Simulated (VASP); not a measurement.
Set up this calculation in VASP 6.6.1, as the native input.

- Task: single point
- Functional: PBE
- Potentials or basis: VASP PAW PBE potentials, release 64 (Cu, O)
- Cutoff: 520 eV
- k mesh: 14 × 14 × 8
- Occupations: gaussian, width 0.1 eV
- Spin: no spin polarisation
- Dipole correction: no
- Further INCAR settings: ALGO = Normal; EDIFF = 1e-07; NBANDS = 32

The structure of CuO2 lies in POSCAR:

```
CuO2
1.0
    1.4582143753     -5.3789505148      0.0000000000
    1.4582143753      5.3789505148      0.0000000000
    0.0000000000      0.0000000000      4.4836302282
Cu O
2 4
Direct
    0.8327470000      0.1672530000      0.2500000000
    0.1672530000      0.8327470000      0.7500000000
    0.4485140000      0.5514860000      0.2500000000
    0.5514860000      0.4485140000      0.7500000000
    0.2110300000      0.7889700000      0.2500000000
    0.7889700000      0.2110300000      0.7500000000
```

The input as run:

INCAR

```
PREC = Accurate
ENCUT = 520
EDIFF = 1E-7
ISMEAR = 0
SIGMA = 0.1
LREAL = False
LASPH = True
NELM = 60
ALGO = Normal
ISIF = 2
LWAVE = False
LCHARG = False
GGA = PE
NBANDS = 32
```

KPOINTS

```
Automatic mesh
0
Gamma
  14 14 8
```

Potentials or basis: VASP PAW PBE potentials, release 64 (Cu, O).

Launch:

```bash
$ cat potpaw_PBE.64/Cu/POTCAR potpaw_PBE.64/O/POTCAR > POTCAR
$ mpirun -np 1 vasp_std > vasp.out
```

Results of the run:

- Pressure: -12.2 GPa
- Largest force: 0.955 eV/Å
- Band gap on the k mesh: zero (bands 23 and 24 overlap by 0.41 eV)

Caveat: the stress differs along the axes, from -16 to -8 GPa; semilocal functionals often make such compounds metallic where correlation or magnetic order opens a gap, which also shifts bond lengths.

Run time: 22 min on 1 thread of Intel(R) Xeon(R) Platinum 8259CL CPU @ 2.50GHz (Skylake/Cascade Lake), on a shared host, peak memory 0.61 GiB.
